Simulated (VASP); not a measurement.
Here is a VASP 6.6.1 calculation.

POSCAR

```
CrCdNi2S4
1.0
    0.0000000000      5.3557252200      0.0000000000
    5.3557252200      0.0000000000      0.0000000000
    2.6778626100      2.6778626100     -5.2119417600
Cd Cr Ni S
1 1 2 4
Direct
    0.0000000000      0.0000000000      0.0000000000
    0.5000000000      0.5000000000      0.0000000000
    0.2500000000      0.7500000000      0.5000000000
    0.7500000000      0.2500000000      0.5000000000
    0.6034200000      0.6034200000      0.2735600000
    0.3965800000      0.8769800000      0.7264400000
    0.1230200000      0.1230200000      0.2735600000
    0.8769800000      0.3965800000      0.7264400000
```

INCAR.step1

```
SYSTEM = CrCdNi2S4
PREC = Accurate
ENCUT = 520
ISMEAR = -1
SIGMA = 0.1
LREAL = .FALSE.
LASPH = .TRUE.
NELM = 100
NBANDS = 44
GGA = PE
ALGO = Normal
EDIFF = 1E-4
LWAVE = .TRUE.
LCHARG = .FALSE.
```

INCAR.step2

```
SYSTEM = CrCdNi2S4
PREC = Accurate
ENCUT = 520
EDIFF = 1E-6
ISMEAR = -1
SIGMA = 0.1
LREAL = .FALSE.
LASPH = .TRUE.
NELM = 100
ALGO = Normal
ISIF = 2
LWAVE = .FALSE.
LCHARG = .FALSE.
METAGGA = R2SCAN
LMIXTAU = .TRUE.
NBANDS = 44
ISTART = 1
```

Contents of KPOINTS:

```
Automatic mesh
0
G
  5 5 5
  0 0 0
```

Potentials or basis: VASP PAW PBE potentials, release 64 (Cd, Cr_pv, Ni, S).

Command:

```bash
$ cat potpaw_PBE.64/Cd/POTCAR potpaw_PBE.64/Cr_pv/POTCAR potpaw_PBE.64/Ni/POTCAR potpaw_PBE.64/S/POTCAR > POTCAR
$ cp INCAR.step1 INCAR
$ mpirun -np 1 vasp_std > vasp.out
$ cp INCAR.step2 INCAR
$ mpirun -np 1 vasp_std > vasp.out
```

Q: Predict the band gap on the k mesh.

A: Zero (bands 34 and 35 overlap by 0.49 eV).

Q: What does it give for the pressure?

A: -3.7 GPa.

Forces on the atoms (eV/Å):
```
Cd   0.000  0.000  0.000
Cr   0.000  0.000  0.000
Ni   0.000  0.000  0.000
Ni   0.000  0.000  0.000
S   -1.323 -1.323  0.144
S   -1.323  1.323 -0.144
S    1.323  1.323  0.144
S    1.323 -1.323 -0.144
```

Caveat: the cell stands under tension; the PAW data sets were made with another functional, which shifts forces and pressure a little; the run has no spin polarisation. With open d or f shells a metallic result of r2SCAN can be an artefact of self-interaction; +U or a hybrid may open a gap.

Cost: the r2SCAN single point behind this (8 atoms in its input) took 17 min (wall time) on one MPI rank of Intel Xeon Platinum 8259CL (Skylake/Cascade Lake). The host was shared with other jobs.
